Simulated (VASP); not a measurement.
# TaN (Pmmn) in VASP: further runs, part 3 of 3

VASP 6.6.1.

### Step 7. Single point, PBE

This run uses another cell than the first one, of 10.79 Å³/atom.

Contents of INCAR:

```
SYSTEM = TaN
PREC = Accurate
ENCUT = 520
EDIFF = 1E-6
ISMEAR = 0
SIGMA = 0.1
LREAL = .False.
LASPH = .True.
NELM = 80
ALGO = Normal
ISIF = 2
LWAVE = .False.
LCHARG = .True.
GGA = PE
LELF = .True.
LVHAR = .True.
NBANDS = 24
```

Contents of KPOINTS:

```
Automatic mesh
0
Gamma
  16 12 14
  0 0 0
```

Contents of POSCAR:

```
TaN
1.0
    3.0805048870      0.0000000000      0.0000000000
    0.0000000000      4.3456727002      0.0000000000
    0.0000000000      0.0000000000      3.2233473210
Ta N
2 2
Direct
    0.5000000000      0.5000000000      0.6986571100
    0.0000000000      0.0000000000      0.3013428900
    0.0000000000      0.5000000000      0.2017550588
    0.5000000000      0.0000000000      0.7982449412
```

Potentials or basis: VASP PAW PBE potentials, release 64 (Ta_pv, N).

Command:

```sh
$ cat potpaw_PBE.64/Ta_pv/POTCAR potpaw_PBE.64/N/POTCAR > POTCAR
$ mpirun -np 1 vasp_std > vasp.out
```

OUTCAR:

```text
SYSTEM = TaN
   PREC = Accurate
   ENCUT = 520
   EDIFF = 1E-6
   ISMEAR = 0
   LREAL = .False.
   LASPH = .True.
   NELM = 80
   ISIF = 2
   GGA = PE

 ion  position               nearest neighbor table
   1  0.500  0.500  0.699-   4 2.20   4 2.20   3 2.22   3 2.22   3 2.24   3 2.24   2 2.96   2 2.96
                             2 2.96   2 2.96   2 3.30   2 3.30   2 3.30   2 3.30
   2  0.000  0.000  0.301-   3 2.20   3 2.20   4 2.22   4 2.22   4 2.24   4 2.24   1 2.96   1 2.96
                             1 2.96   1 2.96   1 3.30   1 3.30   1 3.30   1 3.30
   3  0.000  0.500  0.202-   2 2.20   2 2.20   1 2.22   1 2.22   1 2.24   1 2.24
   4  0.500  0.000  0.798-   1 2.20   1 2.20   2 2.22   2 2.22   2 2.24   2 2.24

  LATTYP: Found a simple orthorhombic cell.
 ALAT       =     3.0805048870
 B/A-ratio  =     1.0463698125
 C/A-ratio  =     1.4107014466

  Lattice vectors:

 A1 = (  -3.0805048870,   0.0000000000,   0.0000000000)
 A2 = (   0.0000000000,   0.0000000000,   3.2233473210)
 A3 = (   0.0000000000,   4.3456727002,   0.0000000000)

Analysis of symmetry for initial positions (statically):
=====================================================================
 Subroutine PRICEL returns:
 Original cell was already a primitive cell.

 Routine SETGRP: Setting up the symmetry group for a
 simple orthorhombic supercell.
[... 171 lines left out ...]

  energy without entropy =      -43.75752141  energy(sigma->0) =      -43.76104352

 E-fermi :   8.9767     XC(G=0): -13.3531

 val. band max:        8.9752641595   @ k =   0.3125   0.0833   0.1429
 cond. band min:       8.9907342341   @ k =   0.1250   0.3333   0.0714
 fundamental gap:      0.0154700746
 Fermi energy:         8.9767420276

 k-point     1 :       0.0000    0.0000    0.0000
  band No.  band energies     occupation
      1     -27.1009      2.00000
      2     -26.7760      2.00000
      3     -26.6952      2.00000
      4     -26.5207      2.00000
      5     -26.3828      2.00000
      6     -26.3067      2.00000
[... 637 lines left out ...]
     23      14.3621      0.00000
     24      14.3789      0.00000

 [... further k-points ...]
[... 5 lines left out ...]
  --------------------------------------------------------------------------------------
  -------------------------------------------------------------------------------------
  Total        0.1800683      0.2270133      0.2034532      0.0000000      0.0000000      0.0000000
  in kB        6.6859306      8.4289978      7.5542114      0.0000000      0.0000000      0.0000000
  external PRESSURE =       7.5563799 kB  Pullay stress =       0.0000000 kB

 VOLUME and BASIS-vectors are now :
 -----------------------------------------------------------------------------
  energy-cutoff  :      520.00
  volume of cell :       43.15
      direct lattice vectors                 reciprocal lattice vectors
     3.080504887  0.000000000  0.000000000     0.324622111  0.000000000  0.000000000
     0.000000000  4.345672700  0.000000000     0.000000000  0.230113971  0.000000000
     0.000000000  0.000000000  3.223347321     0.000000000  0.000000000  0.310236503

 POSITION                                       TOTAL-FORCE (eV/Angst)
 -----------------------------------------------------------------------------------
      1.54025      2.17284      2.25201         0.000000      0.000000     -0.010255
      0.00000      0.00000      0.97133         0.000000      0.000000      0.010255
      0.00000      2.17284      0.65033         0.000000      0.000000     -0.003971
      1.54025      0.00000      2.57302         0.000000      0.000000      0.003971
 -----------------------------------------------------------------------------------
    total drift:                                0.000000      0.000000      0.000000

  FREE ENERGIE OF THE ION-ELECTRON SYSTEM (eV)
  ---------------------------------------------------
  free  energy   TOTEN  =       -43.7645656309 eV

  energy  without entropy=      -43.7575214136  energy(sigma->0) =      -43.76104352
```

stdout:

```text
POSCAR found type information on POSCAR TaN
 POSCAR found :  2 types and       4 ions
 scaLAPACK will be used
 LDA part: xc-table for (Slater+PW92), standard interpolation
 POSCAR, INCAR and KPOINTS ok, starting setup
 FFT: planning ... GRIDC
 FFT: planning ... GRID_SOFT
 FFT: planning ... GRID
 WAVECAR not read
 entering main loop
```

It took 4 min on 1 thread of AMD EPYC 9R45 (Zen 5), shared host; peak memory 0.47 GiB.

What came out:

* Free energy: -43.7646 eV
* Pressure: 0.8 GPa
* Largest force: 0.010 eV/Å
* Band gap on the k mesh: zero (bands 16 and 17 overlap by 3.18 eV)

Forces in eV/Å, atoms in the order of the input:
```
Ta   0.000  0.000 -0.010
Ta   0.000  0.000  0.010
N    0.000  0.000 -0.004
N    0.000  0.000  0.004
```

Caveat: spin-orbit coupling is left out, which moves the levels of the heavy elements.

### Step 8. Summary

| task | spin | cell | k mesh | cutoff (eV) | gap on the mesh (eV) | pressure (GPa) | moment (μB) | largest force (eV/Å) |
| --- | --- | --- | --- | --- | --- | --- | --- | --- |
| single point | off | a = 3.057, b = 4.304, c = 3.289 Å, 4 atoms, atomic positions A | 6 × 4 × 6 | 520 | none | 0.6 | - | 0.02 |
| single point | off | a = 3.225, b = 4.413, c = 3.076 Å, 4 atoms, atomic positions B | 6 × 4 × 6 | 520 | none | -3.7 | - | 0.11 |
| relaxation of cell and atoms | off | relaxed from a = 3.225, b = 4.413, c = 3.076 Å, 4 atoms, atomic positions B | 6 × 4 × 6 | 600 | none | -0.1 | - | 0.03 |
| single point | collinear | a = 3.057, b = 4.304, c = 3.289 Å, 4 atoms, atomic positions A | 6 × 4 × 6 | 520 | none | 0.6 | 0.00 | 0.02 |
| single point | collinear | a = 3.225, b = 4.413, c = 3.076 Å, 4 atoms, atomic positions B | 6 × 4 × 6 | 520 | none | -3.7 | 0.00 | 0.11 |
| single point | off | a = 3.081, b = 4.346, c = 3.223 Å, 4 atoms, atomic positions A | 16 × 12 × 14 | 520 | none | 0.8 | - | 0.01 |

Alike in all rows: level PBE; potentials or basis VASP PAW PBE potentials, release 64 (Ta_pv, N); smearing gaussian 0.1 eV.

Caveats: some runs use coarse meshes; spin-orbit coupling is left out, which moves the levels of the heavy elements; the cell stands under tension (at least some runs).

Absolute energies hang on the potentials; compare differences alone.
